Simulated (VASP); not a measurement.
# CaO (Fm-3m) in VASP: relaxation of cell and atoms with LDA

Aim: the relaxation of cell and atoms of CaO with LDA.

All numbers are computed with VASP 6.6.1; they aren't measurements. Logs are shortened: lines on timing, memory, paths and dates and some standing lists are left out, and cuts for length are marked.

## Step 1: The cell of the first run

The structure is cubic, space group Fm-3m (No. 225). Conventional cell: a = 4.711 Å, b = 4.711 Å, c = 4.711 Å, α = 90.00°, β = 90.00°, γ = 90.00°. Ca (site symmetry m-3m) has 6 O at 2.36 Å within 3.1 Å. Within 3.1 Å of O (site symmetry m-3m) lie 6 Ca at 2.36 Å.

## Step 2: Relaxation of cell and atoms, LDA

INCAR reads:

```
ALGO = Normal
EDIFF = 1E-7
EDIFFG = -0.002
ENCUT = 600
GGA_COMPAT = False
IBRION = 2
ISIF = 3
ISMEAR = 0
LASPH = True
LCHARG = False
LREAL = False
LWAVE = False
NELM = 120
NELMIN = 4
NSW = 100
PREC = Accurate
SIGMA = 0.02
```

KPOINTS reads:

```
k-points
0
Gamma
  6 6 6
```

POSCAR reads:

```
CaO
1.0
    0.0000000000      2.3557358149      2.3557358149
    2.3557358149      0.0000000000      2.3557358149
    2.3557358149      2.3557358149      0.0000000000
Ca O
1 1
Direct
    0.0000000000      0.0000000000      0.0000000000
    0.5000000000      0.5000000000      0.5000000000
```

Potentials or basis: VASP PAW LDA potentials, release 64 (Ca_sv, O).

Run with:

```console
$ cat potpaw_LDA.64/Ca_sv/POTCAR potpaw_LDA.64/O/POTCAR > POTCAR
$ mpirun -np 1 vasp_std > vasp.out
```

OUTCAR:

```text
EDIFF = 1E-7
   EDIFFG = -0.002
   ENCUT = 600
   IBRION = 2
   ISIF = 3
   ISMEAR = 0
   LASPH = True
   LREAL = False
   NELM = 120
   NELMIN = 4
   NSW = 100
   PREC = Accurate

 ion  position               nearest neighbor table
   1  0.000  0.000  0.000-   2 2.36   2 2.36   2 2.36   2 2.36   2 2.36   2 2.36
   2  0.500  0.500  0.500-   1 2.36   1 2.36   1 2.36   1 2.36   1 2.36   1 2.36

  LATTYP: Found a face centered cubic cell.
 ALAT       =     4.7114716298

  Lattice vectors:

 A1 = (   0.0000000000,   2.3557358149,   2.3557358149)
 A2 = (   2.3557358149,   0.0000000000,   2.3557358149)
 A3 = (   2.3557358149,   2.3557358149,   0.0000000000)

Analysis of symmetry for initial positions (statically):
=====================================================================
 Subroutine PRICEL returns:
 Original cell was already a primitive cell.

 Routine SETGRP: Setting up the symmetry group for a
 face centered cubic supercell.

 Subroutine GETGRP returns: Found 48 space group operations
 (whereof 48 operations were pure point group operations)
 out of a pool of 48 trial point group operations.

The static configuration has the point symmetry O_h .

Analysis of symmetry for dynamics (positions and initial velocities):
=====================================================================
 Subroutine PRICEL returns:
 Original cell was already a primitive cell.

 Routine SETGRP: Setting up the symmetry group for a
 face centered cubic supercell.

 Subroutine GETGRP returns: Found 48 space group operations
 (whereof 48 operations were pure point group operations)
 out of a pool of 48 trial point group operations.

The dynamic configuration has the point symmetry O_h .

 Subroutine INISYM returns: Found 48 space group operations
 (whereof 48 operations are pure point group operations),
 and found     1 'primitive' translations

----------------------------------------------------------------------------------------

                                     Primitive cell

  volume of cell :      26.1463

  direct lattice vectors                    reciprocal lattice vectors
     0.000000000  2.355735815  2.355735815    -0.212247909  0.212247909  0.212247909
     2.355735815  0.000000000  2.355735815     0.212247909 -0.212247909  0.212247909
     2.355735815  2.355735815  0.000000000     0.212247909  0.212247909 -0.212247909

  length of vectors
     3.331513539  3.331513539  3.331513539     0.367624162  0.367624162  0.367624162

  position of ions in fractional coordinates (direct lattice)
     0.000000000  0.000000000  0.000000000
     0.500000000  0.500000000  0.500000000

  ion indices of the primitive-cell ions
   primitive index   ion index
                 1           1
                 2           2

----------------------------------------------------------------------------------------

 KPOINTS: k-points

Automatic generation of k-mesh.
 Grid dimensions read from file:
 generate k-points for:    6    6    6

 Generating k-lattice:

  Cartesian coordinates                     Fractional coordinates (reciprocal lattice)
    -0.035374651  0.035374651  0.035374651     0.166666667  0.000000000  0.000000000
     0.035374651 -0.035374651  0.035374651     0.000000000  0.166666667  0.000000000
     0.035374651  0.035374651 -0.035374651     0.000000000  0.000000000  0.166666667

  Length of vectors
     0.061270694  0.061270694  0.061270694

  Shift w.r.t. Gamma in fractional coordinates (k-lattice)
     0.000000000  0.000000000  0.000000000

 Subroutine IBZKPT returns following result:
 ===========================================

 Found     16 irreducible k-points:

 Following reciprocal coordinates:
            Coordinates               Weight
  0.000000  0.000000  0.000000      1.000000
  0.166667  0.000000  0.000000      8.000000
  0.333333  0.000000  0.000000      8.000000
  0.500000  0.000000  0.000000      4.000000
  0.166667  0.166667  0.000000      6.000000
  0.333333  0.166667  0.000000     24.000000
[... 8 lines left out ...]
 -0.333333  0.333333  0.166667     24.000000
 -0.333333  0.500000  0.166667     12.000000
   k-points           NKPTS =     16   k-points in BZ     NKDIM =     16   number of bands    NBANDS=     12
   number of dos      NEDOS =    301   number of ions     NIONS =      2
   total plane-waves  NPLWV =  21952
   dimension x,y,z NGX =    28 NGY =   28 NGZ =   28
   dimension x,y,z NGXF=    56 NGYF=   56 NGZF=   56
   ions per type =               1   1
   NGX,Y,Z   is equivalent  to a cutoff of  13.97, 13.97, 13.97 a.u.
   NGXF,Y,Z  is equivalent  to a cutoff of  27.94, 27.94, 27.94 a.u.
 SYSTEM =  unknown system
   PREC   = accura    normal or accurate (medium, high low for compatibility)
   ISTART =      0    job   : 0-new  1-cont  2-samecut
   ICHARG =      2    charge: 1-file 2-atom 10-const
   ISPIN  =      1    spin polarized calculation?
   LNONCOLLINEAR =      F non collinear calculations
   LSORBIT =      F    spin-orbit coupling
   LASPH  =      T    aspherical Exc in radial PAW
   ENCUT  =  600.0 eV  44.10 Ry    6.64 a.u.   6.65  6.65  6.65*2*pi/ulx,y,z
   NELM   =    120;   NELMIN=  4; NELMDL= -5     # of ELM steps
   EDIFF  = 0.1E-06   stopping-criterion for ELM
   LREAL  =      F    real-space projection
   EDIFFG = -.2E-02   stopping-criterion for IOM
   NSW    =    100    number of steps for IOM
   IBRION =      2    ionic relax: 0-MD 1-quasi-New 2-CG
   NFREE  =      1    steps in history (QN), initial steepest desc. (CG)
   ISIF   =      3    stress and relaxation
   ISYM   =      2    0-nonsym 1-usesym 2-fastsym
   POTIM  = 0.5000    time-step for ionic-motion
   TEBEG  =    0.0;   TEEND  =   0.0 temperature during run
   PSTRESS=    0.0 pullay stress
   NELECT =      16.0000    total number of electrons
   NUPDOWN=      -1.0000    fix difference up-down
   EMIN   =  10.00;   EMAX   =-10.00  energy-range for DOS
   EFERMI =   0.00;   METHOD = LEGACY
   ISMEAR =     0;   SIGMA  =   0.02  broadening in eV -4-tet -1-fermi 0-gaus
   EFERMI_NEDOS =   21; number of points for ismear=-14 and -15
   IALGO  =     38    algorithm
   IMIX   =      4    mixing-type and parameters
     AMIX     =   0.40;   BMIX     =  1.00
     AMIX_MAG =   1.60;   BMIX_MAG =  1.00
  volume/ion in A,a.u.               =      13.07        88.22
  Fermi-wavevector in a.u.,A,eV,Ry     =   1.389883  2.626498 26.283391  1.931775
  Thomas-Fermi vector in A             =   2.513871
   LORBIT       =      0    0 simple, 1 ext, 2 COOP (PROOUT), +10 PAW based schemes
   GGA     = CA    functional components
   LHFCALC =     F    Hartree Fock is set to
   AEXX    =    0.0000 exact exchange contribution
   IVDW    =     0    specifies the selected vdW correction
   LEPSILON=     F    determine dielectric tensor
   LRPA    =     F    only Hartree local field effects (RPA)
 conjugate gradient relaxation of ions
 non-spin polarized calculation
 Gauss-broadening in eV      SIGMA  =   0.02
  energy-cutoff  :      600.00
  volume of cell :       26.15
 maximum number of plane-waves:       893
 NGX is ok and might be reduce to    28

--------------------------------------- Ionic step        1  -------------------------------------------

 number of electron      15.9999999 magnetization

 Free energy of the ion-electron system (eV)
  ---------------------------------------------------
  ext. energy  EPLUGINS =         0.00000000
  ---------------------------------------------------
  free energy    TOTEN  =       -14.22320738 eV

  energy without entropy =      -14.22320738  energy(sigma->0) =      -14.22320738

------------------------ aborting loop because EDIFF is reached ----------------------------------------

  FORCE on cell =-STRESS in cart. coord.  units (eV):
  Direction    XX          YY          ZZ          XY          YZ          ZX
  --------------------------------------------------------------------------------------
  -------------------------------------------------------------------------------------
  Total        0.0885065      0.0885065      0.0885065     -0.0000000     -0.0000000      0.0000000
  in kB        5.4234518      5.4234518      5.4234518     -0.0000000     -0.0000000      0.0000000
  external PRESSURE =       5.4234518 kB  Pullay stress =       0.0000000 kB

 VOLUME and BASIS-vectors are now :
 -----------------------------------------------------------------------------
  energy-cutoff  :      600.00
  volume of cell :       26.15
      direct lattice vectors                 reciprocal lattice vectors
     0.000000000  2.355735815  2.355735815    -0.212247909  0.212247909  0.212247909
     2.355735815  0.000000000  2.355735815     0.212247909 -0.212247909  0.212247909
     2.355735815  2.355735815  0.000000000     0.212247909  0.212247909 -0.212247909
[... 37 lines left out ...]
 POSITION                                       TOTAL-FORCE (eV/Angst)
 -----------------------------------------------------------------------------------
      2.36077      2.36077      0.00000         0.000000      0.000000     -0.000000
      2.36077      2.36077      2.36077        -0.000000     -0.000000      0.000000
 -----------------------------------------------------------------------------------
    total drift:                                0.000000      0.000000      0.000000

  FREE ENERGIE OF THE ION-ELECTRON SYSTEM (eV)
  ---------------------------------------------------
  free  energy   TOTEN  =       -14.2233363496 eV

  energy  without entropy=      -14.2233363496  energy(sigma->0) =      -14.22333635

--------------------------------------- Ionic step        3  -------------------------------------------

 number of electron      15.9999998 magnetization

 Free energy of the ion-electron system (eV)
  ---------------------------------------------------
  ext. energy  EPLUGINS =         0.00000000
  ---------------------------------------------------
  free energy    TOTEN  =       -14.22338938 eV

  energy without entropy =      -14.22338938  energy(sigma->0) =      -14.22338938

 E-fermi :   2.4733     XC(G=0): -11.3054

 val. band max:        2.3455459050   @ k =   0.0000   0.0000   0.0000
 cond. band min:       5.7703224809   @ k =   0.5000   0.5000   0.0000
 fundamental gap:      3.4247765759
 Fermi energy:         2.4732602065

 k-point     1 :       0.0000    0.0000    0.0000
  band No.  band energies     occupation
      1     -34.5014      2.00000
      2     -15.5004      2.00000
      3     -15.5004      2.00000
      4     -15.5004      2.00000
      5     -12.9720      2.00000
      6       2.3455      2.00000
      7       2.3455      2.00000
      8       2.3455      2.00000
      9       7.3730      0.00000
     10       8.5803      0.00000
     11       8.5803      0.00000
     12       8.5803      0.00000

 k-point     2 :       0.1667    0.0000    0.0000
  band No.  band energies     occupation
      1     -34.4660      2.00000
      2     -15.9737      2.00000
      3     -15.5169      2.00000
      4     -15.5169      2.00000
      5     -12.4851      2.00000
      6       1.4286      2.00000
      7       1.9480      2.00000
      8       1.9480      2.00000
      9       8.4230      0.00000
     10       8.6429      0.00000
     11       9.0844      0.00000
     12       9.0844      0.00000
[... 230 lines left out ...]
 POSITION                                       TOTAL-FORCE (eV/Angst)
 -----------------------------------------------------------------------------------
      0.00000      0.00000      0.00000        -0.000000     -0.000000     -0.000000
      2.35899      2.35899      2.35899         0.000000      0.000000      0.000000
 -----------------------------------------------------------------------------------
    total drift:                                0.000000      0.000000      0.000000

  FREE ENERGIE OF THE ION-ELECTRON SYSTEM (eV)
  ---------------------------------------------------
  free  energy   TOTEN  =       -14.2233893782 eV

  energy  without entropy=      -14.2233893782  energy(sigma->0) =      -14.22338938

 reached required accuracy - stopping structural energy minimisation
```

It took 22 s on 1 thread of Intel Xeon 8481C, shared host; peak memory 0.15 GiB.

What came out:

```
Free energy                           : -14.2234 eV
Relaxed volume                        : 13.13 Å³/atom
Relaxed cell                          : a = 3.336 Å, b = 3.336 Å, c = 3.336 Å, α = 60.00°, β = 60.00°, γ = 60.00°
Space group after relaxing (to 0.1 Å) : Fm-3m (No. 225)
Energy gained by relaxing             : 0.1 meV/atom
Ionic steps                           : 3
Pressure after relaxing               : 0.0 GPa
Band gap on the k mesh                : 3.42 eV (least direct gap 3.78 eV)
```

The path:
| step | energy change (eV) | largest force (eV/Å) | pressure (GPa) | volume (Å³) |
| --- | --- | --- | --- | --- |
| 1 | 0.0000 | 0.0000 | 0.54 | 26.15 |
| 2 | -0.0001 | 0.0000 | -0.29 | 26.31 |
| 3 | -0.0002 | 0.0000 | 0.00 | 26.25 |

Final structure:
```
CELL_PARAMETERS angstrom
0.00000 2.35899 2.35899
2.35899 0.00000 2.35899
2.35899 2.35899 0.00000
ATOMIC_POSITIONS crystal
Ca 0.00000 0.00000 0.00000
O 0.50000 0.50000 0.50000
```
